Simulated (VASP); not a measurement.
Write the native input for VASP 6.6.1 that does the following.

* Task: single point
* Functional: r2SCAN
* Potentials or basis: VASP PAW PBE potentials, release 64 (Si, C)
* Cutoff: 520 eV
* k mesh: 6 × 6 × 6
* Occupations: gaussian, width 0.05 eV
* Spin: no spin polarisation
* Dipole correction: no
* Further INCAR settings: ALGO = Normal; EDIFF = 1e-06; NBANDS = 26

SiC:

```
Si C
1.0
     4.34800    0.00000    0.00000
     0.00000   -4.34800    0.00000
     0.00000    0.00000   -4.34800
Si C
4 4
Direct
  0.00000 0.56900 0.50000
  0.50000 0.00000 0.50000
  0.50000 0.50000 0.00000
  0.00000 0.00000 0.00000
  0.75000 0.75000 0.75000
  0.25000 0.25000 0.75000
  0.25000 0.75000 0.25000
  0.75000 0.25000 0.25000
```

This cell differs from its parent crystal: atom 1 (Si) moved -0.300 Å along Cartesian [0 1 0].

The input as run:

POSCAR

```
SiC
1.0
    4.3480000000      0.0000000000      0.0000000000
    0.0000000000     -4.3480000000      0.0000000000
    0.0000000000      0.0000000000     -4.3480000000
Si C
4 4
Direct
    0.0000000000      0.5689972401      0.5000000000
    0.5000000000      0.0000000000      0.5000000000
    0.5000000000      0.5000000000      0.0000000000
    0.0000000000      0.0000000000      0.0000000000
    0.7500000000      0.7500000000      0.7500000000
    0.2500000000      0.2500000000      0.7500000000
    0.2500000000      0.7500000000      0.2500000000
    0.7500000000      0.2500000000      0.2500000000
```

INCAR.step1

```
SYSTEM = SiC
ALGO = Normal
EDIFF = 1E-4
ENCUT = 520
GGA = PE
ISMEAR = 0
LASPH = .TRUE.
LCHARG = .FALSE.
LREAL = .FALSE.
LWAVE = .TRUE.
NBANDS = 26
NELM = 100
PREC = Accurate
SIGMA = 0.05
```

INCAR.step2

```
SYSTEM = SiC
ALGO = Normal
EDIFF = 1E-6
ENCUT = 520
ISIF = 2
ISMEAR = 0
ISTART = 1
LASPH = .TRUE.
LCHARG = .FALSE.
LMIXTAU = .TRUE.
LREAL = .FALSE.
LWAVE = .FALSE.
METAGGA = R2SCAN
NBANDS = 26
NELM = 100
PREC = Accurate
SIGMA = 0.05
```

KPOINTS

```
k-points
0
G
  6 6 6
  0 0 0
```

Potentials or basis: VASP PAW PBE potentials, release 64 (Si, C).

Launch:

```sh
$ cat potpaw_PBE.64/Si/POTCAR potpaw_PBE.64/C/POTCAR > POTCAR
$ cp INCAR.step1 INCAR
$ mpirun -np 1 vasp_std > vasp.out
$ cp INCAR.step2 INCAR
$ mpirun -np 1 vasp_std > vasp.out
```

It gave:

The pressure is 4.2 GPa, the largest force is 7.499 eV/Å and the band gap on the k mesh is 0.43 eV.

Caveat: the cell differs from its parent crystal (atom 1 (Si) moved -0.300 Å along Cartesian [0 1 0]); the stress differs along the axes, from 0 to 6 GPa; semilocal functionals underestimate gaps, and a narrow one can read as zero; the PAW data sets were made with another functional, which shifts forces and pressure a little.

It took 4.4 min on 1 thread of AMD EPYC 7R13 Processor (Zen 3), on a shared host, peak memory 0.2 GiB.
